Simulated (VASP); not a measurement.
InSb, 2 atoms in the cell. Symmetry: P4/mmm, No. 123, tetragonal system. Conventional cell: a = 3.295 Å, b = 3.295 Å, c = 5.329 Å, α = 90.00°, β = 90.00°, γ = 90.00°. Within 3.5 Å of In (site symmetry 4/mmm) lie 2 Sb at 2.66 Å and 4 In at 3.29 Å. Sb (site symmetry 4/mmm) has 2 In at 2.66 Å and 4 Sb at 3.29 Å within 3.5 Å.  This cell differs from its parent crystal: ratio of the length along z to the lengths across it x 0.8, volume and fractional coordinates fixed.

| Quantity | Value |
| --- | --- |
| Program | VASP 6.6.1 |
| Task | single point |
| Functional | r2SCAN |
| Potentials or basis | VASP PAW PBE potentials, release 64 (In_d, Sb) |
| Cutoff | 520 eV |
| k mesh | 22 × 22 × 12 |
| Occupations | gaussian, width 0.15 eV |
| Spin | no spin polarisation |
| Dipole correction | no |
| Further INCAR settings | ALGO = Normal; EDIFF = 1e-06; NBANDS = 16 |

Potentials or basis: VASP PAW PBE potentials, release 64 (In_d, Sb).

Launch:

```sh
$ cat potpaw_PBE.64/In_d/POTCAR potpaw_PBE.64/Sb/POTCAR > POTCAR
$ cp INCAR.step1 INCAR
$ mpirun -np 1 vasp_std > vasp.out
$ cp INCAR.step2 INCAR
$ mpirun -np 1 vasp_std > vasp.out
```

Hardware: 1 thread of Intel(R) Xeon(R) 6975P-C (Granite Rapids), on a shared host.

Question: How long does it take, and how much memory?

Answer: Wall time 13 min on 1 thread of Intel(R) Xeon(R) 6975P-C (Granite Rapids) (shared host), peak memory 0.61 GiB. Counts: k points 546.
